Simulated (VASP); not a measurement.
# Li2O (Fm-3m) in VASP: single point with HSE06

Aim: the single point of Li2O with HSE06.

Everything below comes from runs of VASP 6.6.1. Logs are shortened: lines on timing, memory, paths and dates and some standing lists are left out, and cuts for length are marked.

## 1. The cell of the first run

The structure is cubic, space group Fm-3m (No. 225). The conventional cell has a = 4.626 Å, b = 4.626 Å, c = 4.626 Å, α = 90.00°, β = 90.00°, γ = 90.00°. Li (site symmetry -43m) has 4 O at 2.00 Å and 6 Li at 2.31 Å within 2.7 Å. O (site symmetry m-3m) has 8 Li at 2.00 Å within 2.7 Å.

## 2. Single point, HSE06

File POSCAR:

```
Li2O
1.0
    0.0000000000      2.3130104653      2.3130104653
    2.3130104653      0.0000000000      2.3130104653
    2.3130104653      2.3130104653      0.0000000000
Li O
2 1
Direct
    0.7500000000      0.7500000000      0.7500000000
    0.2500000000      0.2500000000      0.2500000000
    0.0000000000      0.0000000000      0.0000000000
```

File INCAR.step1:

```
SYSTEM = Li2O
  PREC = Accurate
  ENCUT = 650
  EDIFF = 1E-5
  ISMEAR = 0
  SIGMA = 0.02
  LREAL = .FALSE.
  LASPH = .TRUE.
  NELM = 120
  ALGO = Normal
  ISIF = 2
  LWAVE = .TRUE.
  LCHARG = .FALSE.
  GGA = PE
  NBANDS = 13
  GGA_COMPAT = .FALSE.
```

File INCAR.step2:

```
SYSTEM = Li2O
  PREC = Accurate
  ENCUT = 650
  EDIFF = 1E-6
  ISMEAR = 0
  SIGMA = 0.02
  LREAL = .FALSE.
  LASPH = .TRUE.
  NELM = 120
  ALGO = Normal
  ISIF = 2
  LWAVE = .FALSE.
  LCHARG = .FALSE.
  GGA = PE
  LHFCALC = .TRUE.
  HFSCREEN = 0.2079
  PRECFOCK = Normal
  ISTART = 1
  NBANDS = 13
  GGA_COMPAT = .FALSE.
```

File KPOINTS:

```
regular mesh
0
G
  6 6 6
  0 0 0
```

Potentials or basis: VASP PAW PBE potentials, release 64 (Li_sv, O).

The run is started by

```console
$ cat potpaw_PBE.64/Li_sv/POTCAR potpaw_PBE.64/O/POTCAR > POTCAR
$ cp INCAR.step1 INCAR
$ mpirun -np 1 vasp_std > vasp.out
$ cp INCAR.step2 INCAR
$ mpirun -np 1 vasp_std > vasp.out
```

OUTCAR:

```text
SYSTEM = Li2O
   PREC = Accurate
   ENCUT = 650
   EDIFF = 1E-6
   ISMEAR = 0
   LREAL = .FALSE.
   LASPH = .TRUE.
   NELM = 120
   ISIF = 2
   GGA = PE
   LHFCALC = .TRUE.
   HFSCREEN = 0.2079
   PRECFOCK = Normal
   ISTART = 1

 ion  position               nearest neighbor table
   1  0.750  0.750  0.750-   3 2.00   3 2.00   3 2.00   3 2.00   2 2.31   2 2.31   2 2.31   2 2.31
                             2 2.31   2 2.31
   2  0.250  0.250  0.250-   3 2.00   3 2.00   3 2.00   3 2.00   1 2.31   1 2.31   1 2.31   1 2.31
                             1 2.31   1 2.31
   3  0.000  0.000  0.000-   1 2.00   2 2.00   1 2.00   1 2.00   1 2.00   2 2.00   2 2.00   2 2.00

  LATTYP: Found a face centered cubic cell.
 ALAT       =     4.6260209306

  Lattice vectors:

 A1 = (   0.0000000000,   2.3130104653,   2.3130104653)
 A2 = (   2.3130104653,   0.0000000000,   2.3130104653)
 A3 = (   2.3130104653,   2.3130104653,   0.0000000000)

Analysis of symmetry for initial positions (statically):
=====================================================================
 Subroutine PRICEL returns:
 Original cell was already a primitive cell.

 Routine SETGRP: Setting up the symmetry group for a
 face centered cubic supercell.

 Subroutine GETGRP returns: Found 48 space group operations
 (whereof 48 operations were pure point group operations)
 out of a pool of 48 trial point group operations.

The static configuration has the point symmetry O_h .

Analysis of symmetry for dynamics (positions and initial velocities):
=====================================================================
 Subroutine PRICEL returns:
 Original cell was already a primitive cell.

 Routine SETGRP: Setting up the symmetry group for a
 face centered cubic supercell.

 Subroutine GETGRP returns: Found 48 space group operations
 (whereof 48 operations were pure point group operations)
 out of a pool of 48 trial point group operations.

The dynamic configuration has the point symmetry O_h .

 Subroutine INISYM returns: Found 48 space group operations
 (whereof 48 operations are pure point group operations),
 and found     1 'primitive' translations

----------------------------------------------------------------------------------------

                                     Primitive cell

  volume of cell :      24.7493

  direct lattice vectors                    reciprocal lattice vectors
     0.000000000  2.313010465  2.313010465    -0.216168499  0.216168499  0.216168499
     2.313010465  0.000000000  2.313010465     0.216168499 -0.216168499  0.216168499
     2.313010465  2.313010465  0.000000000     0.216168499  0.216168499 -0.216168499

[... 98 lines left out ...]
  Fermi-wavevector in a.u.,A,eV,Ry     =   1.286118  2.430412 22.505407  1.654101
  Thomas-Fermi vector in A             =   2.418212
   LORBIT       =      0    0 simple, 1 ext, 2 COOP (PROOUT), +10 PAW based schemes
   GGA     = PE    functional components
   LHFCALC =     T    Hartree Fock is set to
   PRECFOCK=normal    Normal, Fast or Accurate (Low or Medium for compatibility)
   ENCUT4O =  -1.0   cutoff for four orbital integrals eV
   NKREDX  =     1    reduce k-point grid by
   NKREDY  =     1    reduce k-point grid by
   NKREDZ  =     1    reduce k-point grid by
   AEXX    =    0.2500 exact exchange contribution
   HFSCREEN=    0.2079 screening length (either q_TF or 0.3 A-1)
   HFSCREENC=   0.2079 screening length for correlation (either q_TF or 0.3 A-1)
   ENCUTFOCK=  -1.0 apply spherical cutoff to Coloumb kernel
   IVDW    =     0    specifies the selected vdW correction
   LEPSILON=     F    determine dielectric tensor
   LRPA    =     F    only Hartree local field effects (RPA)
 non-spin polarized calculation
 Gauss-broadening in eV      SIGMA  =   0.02
  energy-cutoff  :      650.00
  volume of cell :       24.75
 maximum number of plane-waves:       941
  NGX = 24; NGY = 24; NGZ = 24

 number of electron      11.9999999 magnetization

 Free energy of the ion-electron system (eV)
  ---------------------------------------------------
  ext. energy  EPLUGINS =         0.00000000
  ---------------------------------------------------
  free energy    TOTEN  =       -16.70124811 eV

  energy without entropy =      -16.70124811  energy(sigma->0) =      -16.70124811

 E-fermi :   0.2270     XC(G=0):  -8.0190

 val. band max:        0.1026438483   @ k =   0.0000   0.0000   0.0000
 cond. band min:       6.6618749866   @ k =   0.5000   0.5000   0.0000
 fundamental gap:      6.5592311383
 Fermi energy:         0.2269999266

 k-point     1 :       0.0000    0.0000    0.0000
  band No.  band energies     occupation
      1     -45.4111      2.00000
      2     -45.0854      2.00000
      3     -16.8176      2.00000
      4       0.1026      2.00000
      5       0.1026      2.00000
      6       0.1026      2.00000
      7       6.9774      0.00000
      8      13.8824      0.00000
      9      13.8824      0.00000
     10      13.8824      0.00000
     11      21.0016      0.00000
     12      21.0016      0.00000
     13      21.0016      0.00000
[... 226 lines left out ...]
  band No.  band energies     occupation
      1     -45.2554      2.00000
      2     -45.2019      2.00000
      3     -16.4978      2.00000
      4      -1.6685      2.00000
      5      -1.5809      2.00000
      6      -1.4289      2.00000
      7       8.1584      0.00000
      8      13.3762      0.00000
      9      16.0266      0.00000
     10      16.6628      0.00000
     11      18.8630      0.00000
     12      22.0790      0.00000
     13      24.2173      0.00000

------------------------ aborting loop because EDIFF is reached ----------------------------------------

  FORCE on cell =-STRESS in cart. coord.  units (eV):
  Direction    XX          YY          ZZ          XY          YZ          ZX
  --------------------------------------------------------------------------------------
  -------------------------------------------------------------------------------------
  Total       -0.5678400     -0.5678400     -0.5678400      0.0000000     -0.0000000      0.0000000
  in kB      -36.7598570    -36.7598570    -36.7598570      0.0000000     -0.0000000      0.0000000
  external PRESSURE =     -36.7598570 kB  Pullay stress =       0.0000000 kB

 VOLUME and BASIS-vectors are now :
 -----------------------------------------------------------------------------
  energy-cutoff  :      650.00
  volume of cell :       24.75
      direct lattice vectors                 reciprocal lattice vectors
     0.000000000  2.313010465  2.313010465    -0.216168499  0.216168499  0.216168499
     2.313010465  0.000000000  2.313010465     0.216168499 -0.216168499  0.216168499
     2.313010465  2.313010465  0.000000000     0.216168499  0.216168499 -0.216168499

 POSITION                                       TOTAL-FORCE (eV/Angst)
 -----------------------------------------------------------------------------------
      3.46952      3.46952      3.46952         0.000000      0.000000      0.000000
      1.15651      1.15651      1.15651        -0.000000     -0.000000     -0.000000
      0.00000      0.00000      0.00000         0.000000     -0.000000      0.000000
 -----------------------------------------------------------------------------------
    total drift:                                0.000000      0.000000      0.000000

  FREE ENERGIE OF THE ION-ELECTRON SYSTEM (eV)
  ---------------------------------------------------
  free  energy   TOTEN  =       -16.7012481137 eV

  energy  without entropy=      -16.7012481137  energy(sigma->0) =      -16.70124811
```

OUTCAR.step1:

```text
SYSTEM = Li2O
   PREC = Accurate
   ENCUT = 650
   EDIFF = 1E-5
   ISMEAR = 0
   LREAL = .FALSE.
   LASPH = .TRUE.
   NELM = 120
[... 470 lines left out ...]
      3.46952      3.46952      3.46952        -0.000000     -0.000000     -0.000000
      1.15651      1.15651      1.15651         0.000000      0.000000      0.000000
      0.00000      0.00000      0.00000        -0.000000     -0.000000      0.000000
 -----------------------------------------------------------------------------------
    total drift:                                0.000000      0.000000      0.000000

  FREE ENERGIE OF THE ION-ELECTRON SYSTEM (eV)
  ---------------------------------------------------
  free  energy   TOTEN  =       -14.3527463753 eV

  energy  without entropy=      -14.3527463753  energy(sigma->0) =      -14.35274638
```

OSZICAR.step1:

```text
N       E                     dE             d eps       ncg     rms          rms(c)
DAV:   1     0.464921531762E+02    0.46492E+02   -0.66405E+03   416   0.116E+03
DAV:   2    -0.105610073731E+02   -0.57053E+02   -0.54360E+02   499   0.237E+02
DAV:   3    -0.160886468494E+02   -0.55276E+01   -0.54720E+01   762   0.518E+01
DAV:   4    -0.161277924443E+02   -0.39146E-01   -0.39141E-01   479   0.627E+00
DAV:   5    -0.161280494215E+02   -0.25698E-03   -0.25697E-03   590   0.409E-01    0.748E+00
DAV:   6    -0.143895513786E+02    0.17385E+01   -0.84364E+00   456   0.153E+01    0.285E+00
DAV:   7    -0.143551621068E+02    0.34389E-01   -0.19232E-01   521   0.303E+00    0.150E+00
DAV:   8    -0.143544734998E+02    0.68861E-03   -0.69265E-02   536   0.258E+00    0.449E-01
DAV:   9    -0.143523673380E+02    0.21062E-02   -0.61230E-03   514   0.646E-01    0.137E-01
DAV:  10    -0.143527654870E+02   -0.39815E-03   -0.93022E-04   486   0.233E-01    0.544E-02
DAV:  11    -0.143527430473E+02    0.22440E-04   -0.46162E-05   554   0.726E-02    0.133E-02
DAV:  12    -0.143527463753E+02   -0.33280E-05   -0.68556E-06   533   0.257E-02
   1 F= -.14352746E+02 E0= -.14352746E+02  d E =-.396556E-14
```

It took 30 min on 1 thread of Oxide Virtual Turin-like, shared host; peak memory 0.22 GiB.

What came out:

* Free energy: -16.7012 eV
* Pressure: -3.7 GPa
* Band gap on the k mesh: 6.56 eV (least direct gap 6.87 eV)

Levels at points of the mesh, in eV from the valence-band top:
| k point | band 2 | band 3 | band 4 | band 5 | band 6 | band 7 | band 8 | band 9 | band 10 | band 11 |
| --- | --- | --- | --- | --- | --- | --- | --- | --- | --- | --- |
| (0.00, 0.00, 0.00) | -45.19 | -16.92 | 0.00 | 0.00 | 0.00 | 6.87 | 13.78 | 13.78 | 13.78 | 20.90 |
| (0.50, 0.00, 0.00) | -45.34 | -16.67 | -2.94 | -0.48 | -0.48 | 11.07 | 11.65 | 13.87 | 13.87 | 19.97 |
| (0.50, 0.50, 0.00) | -45.28 | -16.61 | -1.76 | -1.46 | -1.46 | 6.56 | 15.64 | 15.64 | 16.91 | 17.65 |

Caveat: the cell stands under tension; the PAW data sets were made with another functional, which shifts forces and pressure a little. A k mesh can miss the band edges.
